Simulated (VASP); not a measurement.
## Au: single point with revPBE

The system is Au.

```
CELL_PARAMETERS angstrom
-3.10670 3.53652 1.40833
3.53652 -3.10670 1.40833
2.03618 2.03618 -0.62111
ATOMIC_POSITIONS crystal
Au 0.00753 0.99247 0.00000
Au 0.74247 0.25753 0.50000
```

* Program: VASP 6.6.1
* Task: single point
* Functional: revPBE
* Potentials or basis: VASP PAW PBE potentials, release 64 (Au)
* Cutoff: 500 eV
* k mesh: 13 × 13 × 12
* Occupations: fermi-dirac, width 0.1 eV
* Spin: no spin polarisation
* Dipole correction: no
* Further INCAR settings: ALGO = Normal; EDIFF = 1e-06; NBANDS = 18

The pressure is -4.2 GPa. The largest force is 0.020 eV/Å and the band gap on the k mesh is zero (bands 11 and 12 overlap by 5.38 eV).

Forces on the atoms (eV/Å):
```
Au  -0.014  0.014  0.000
Au   0.014 -0.014  0.000
```

Stress tensor (GPa, compression positive):
```
-4.52 -0.61  0.25
-0.61 -4.52  0.25
 0.25  0.25 -3.58
```

Levels at points of the mesh, in eV from the Fermi level:
```
           k point  band 9  band 10  band 11  band 12  band 13  band 14
(0.00, 0.00, 0.00)   -2.22    -2.02    -1.52     0.47     3.25    10.72
(0.00, 0.00, 0.50)   -2.01    -2.01     0.01     0.01     6.17     6.17
```

Wall time 7.9 min on 1 thread of Oxide Virtual Turin-like Processor, on a shared host, peak memory 0.39 GiB.

Caveat: the cell stands under tension; the PAW data sets were made with another functional, which shifts forces and pressure a little; spin-orbit coupling is left out, which moves the levels of the heavy elements.
